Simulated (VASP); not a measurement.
Set up this calculation in VASP 6.6.1, as the native input.

```
Task                   : single point
Functional             : revPBE
Dispersion             : D3(BJ)
Potentials or basis    : VASP PAW PBE potentials, release 64 (Si, Ni)
Cutoff                 : 600 eV
k mesh                 : 8 × 8 × 8
Occupations            : gaussian, width 0.05 eV
Spin                   : collinear spin
Starting moments       : [0.0, 0.05, 0.05, -0.05] μB
Dipole correction      : no
Further INCAR settings : ALGO = Normal; EDIFF = 1e-06; NBANDS = 29
```

The structure of SiNi3 lies in POSCAR:

```
SiNi3
1.0
    3.4913723329      0.0000000000      0.0000000000
    0.0000000000      3.4913723329      0.0000000000
    0.0000000000      0.0000000000      3.4913723329
Si Ni
1 3
Direct
    0.0000000000      0.0000000000      0.0000000000
    0.0000000000      0.5000000000      0.5000000000
    0.5000000000      0.0000000000      0.5000000000
    0.5000000000      0.5000000000      0.0000000000
```

These files were run (other wordings do the same):

INCAR

```
SYSTEM = SiNi3
  PREC = Accurate
  ENCUT = 600
  EDIFF = 1E-6
  ISMEAR = 0
  SIGMA = 0.05
  LREAL = .False.
  LASPH = .True.
  NELM = 200
  ALGO = Normal
  ISIF = 2
  LWAVE = .False.
  LCHARG = .False.
  ISPIN = 2
  MAGMOM = 0 0.05 0.05 -0.05
  LORBIT = 11
  LMAXMIX = 4
  GGA = RE
  IVDW = 12
  NBANDS = 29
  GGA_COMPAT = .False.
```

KPOINTS

```
Automatic mesh
0
Gamma
  8 8 8
  0 0 0
```

Potentials or basis: VASP PAW PBE potentials, release 64 (Si, Ni).

Launch:

```console
$ cat potpaw_PBE.64/Si/POTCAR potpaw_PBE.64/Ni/POTCAR > POTCAR
$ mpirun -np 1 vasp_std > vasp.out
```

It gave:

```yaml
Pressure: -8.9 GPa
Band_gap_on_the_k_mesh: zero (filled and empty bands overlap)
Net_moment: 0.00 μB per cell
Valence_electrons_inside_the_program's_atomic_spheres: Si 1.56; Ni 9.48
Dispersion_energy_per_atom: -0.969 eV
```

Caveat: the cell stands under tension; the PAW data sets were made with another functional, which shifts forces and pressure a little.

It took 4.3 min on 1 thread of Oxide Virtual Turin-like Processor (shared host), peak memory 0.27 GiB.
